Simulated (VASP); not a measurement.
Here is a VASP 6.6.1 calculation.

File POSCAR:

```
ZnS
1.0
    0.0000000000      2.7020000000      2.7020000000
    2.7020000000      0.0000000000      2.7020000000
    2.7020000000      2.7020000000      0.0000000000
Zn S
1 1
Direct
    0.2500000000      0.2500000000      0.2500000000
    0.0000000000      0.0000000000      0.0000000000
```

Contents of INCAR.step1:

```
PREC = Accurate
ENCUT = 550
ISMEAR = 0
SIGMA = 0.1
LREAL = False
LASPH = True
NELM = 120
NBANDS = 16
GGA = PE
ALGO = Normal
EDIFF = 1E-5
LWAVE = True
LCHARG = False
GGA_COMPAT = False
```

The input INCAR.step2:

```
PREC = Accurate
ENCUT = 550
EDIFF = 1E-6
ISMEAR = 0
SIGMA = 0.1
LREAL = False
LASPH = True
NELM = 120
ALGO = Normal
ISIF = 2
LWAVE = False
LCHARG = True
METAGGA = R2SCAN
LMIXTAU = True
LUSE_VDW = True
IVDW_NL = 2
BPARAM = 11.95
CPARAM = 0.0093
LELF = True
LVHAR = True
NBANDS = 16
ISTART = 1
GGA_COMPAT = False
```

The input KPOINTS:

```
Automatic mesh
0
Gamma
  6 6 6
```

Potentials or basis: VASP PAW PBE potentials, release 64 (Zn, S).

The run is started by

```sh
$ cat potpaw_PBE.64/Zn/POTCAR potpaw_PBE.64/S/POTCAR > POTCAR
$ cp INCAR.step1 INCAR
$ mpirun -np 1 vasp_std > vasp.out
$ cp INCAR.step2 INCAR
$ mpirun -np 1 vasp_std > vasp.out
```

Question: Estimate the pressure.

Answer: -1.5 GPa.

Question: What does it give for the band gap on the k mesh?

Answer: 2.62 eV.

Caveat: the PAW data sets were made with another functional, which shifts forces and pressure a little. r2SCAN opens gaps a little over a GGA but as a rule still falls short of measured ones.

Run time: the VASP run behind this (2 atoms in its input) took 1.9 min (wall time) on one MPI rank of Intel Xeon 8481C. The host was shared with other jobs, which can slow a run.
